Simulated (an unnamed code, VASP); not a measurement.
# MnSb in VASP and in the unnamed code

The input POSCAR:

```
MnSb
1.0
    0.0000000000      2.8457560000      2.8457560000
    2.8457560000      0.0000000000      2.8457560000
    2.8457560000      2.8457560000      0.0000000000
Mn Sb
1 1
Direct
    0.0000000000      0.0000000000      0.0000000000
    0.5000000000      0.5000000000      0.5000000000
```

The input INCAR.step1:

```
SYSTEM = MnSb
  PREC = Accurate
  ENCUT = 550
  ISMEAR = -1
  SIGMA = 0.0341
  LREAL = .False.
  LASPH = .True.
  NELM = 120
  NBANDS = 16
  GGA = PE
  ALGO = Normal
  EDIFF = 1E-5
  LWAVE = .True.
  LCHARG = .False.
  GGA_COMPAT = .False.
```

The input INCAR.step2:

```
SYSTEM = MnSb
  PREC = Accurate
  ENCUT = 550
  EDIFF = 1E-6
  ISMEAR = -1
  SIGMA = 0.0341
  LREAL = .False.
  LASPH = .True.
  NELM = 120
  ALGO = Normal
  ISIF = 2
  LWAVE = .False.
  LCHARG = .True.
  METAGGA = R2SCAN
  LMIXTAU = .True.
  LELF = .True.
  LVHAR = .True.
  NBANDS = 16
  ISTART = 1
  GGA_COMPAT = .False.
```

Contents of KPOINTS:

```
regular mesh
0
Gamma
  10 10 10
  0 0 0
```

Input for the unnamed code:

```yaml
crystal:
  lattice:
    - [0.0, 2.845756, 2.845756]
    - [2.845756, 0.0, 2.845756]
    - [2.845756, 2.845756, 0.0]
  atoms:
    - { symbol: Mn, position: [0.0, 0.0, 0.0] }
    - { symbol: Sb, position: [0.5, 0.5, 0.5] }
  symmetry: { tolerance: 0.0003 }
kpoints:
  mp_grid: { grid: [10, 10, 10], shift: [0, 0, 0] }
  band_path:
    path:
      - [0.375, 0.375, 0.75]
      - [0.0, 0.0, 0.0]
      - [0.5, 0.5, 0.5]
      - [0.5, 0.25, 0.75]
      - [0.5, 0.0, 0.5]
    npoints: 13
magnetization:
  spin_polarized: false
scf:
  occupations: { method: fermi_dirac, width: 0.0341 }
  lower_state_search: "off"
  max_iter: 200
hamiltonian:
  pseudopotentials: { kind: paw }
  xc: r2scan
basis:
  ecutwfc: 500
  fft_grid_basis: typed
output:
  forces: true
  stress: true
  eigenvalues: true
  bader: true
  populations: true
  elf: true
  write_potential: true
  volumetric_format: npy
  dos:
    e_range: [-12, 8]
    de: 0.05
    projected: { site_lists: { Mn: [Mn], Sb: [Sb] } }
checkpoint:
  read: saved_state
```

Alike in both runs: task single point; functional r2SCAN; k mesh 10 × 10 × 10; occupations fermi-dirac, width 0.0341 eV; no spin polarisation.

|  | VASP | unnamed code |
| --- | --- | --- |
| version | VASP 6.6.1 | unnamed code |
| potentials or method | VASP PAW PBE potentials, release 64 (Mn_pv, Sb) | PAW plane waves |
| plane-wave cutoff (eV) | 550 | 500 |
| valence electrons in the cell | 18 | 30 |

|  | VASP | unnamed code | unnamed code less VASP |
| --- | --- | --- | --- |
| pressure (GPa) | -17.4 | -17.4 | -0.05 |

VASP's potentials were made for PBE, not for r2SCAN. VASP's potentials hold 18 valence electrons a cell and the unnamed code's 30, so a difference there can come from the potentials and not from the codes.

Spin-orbit coupling is off throughout.
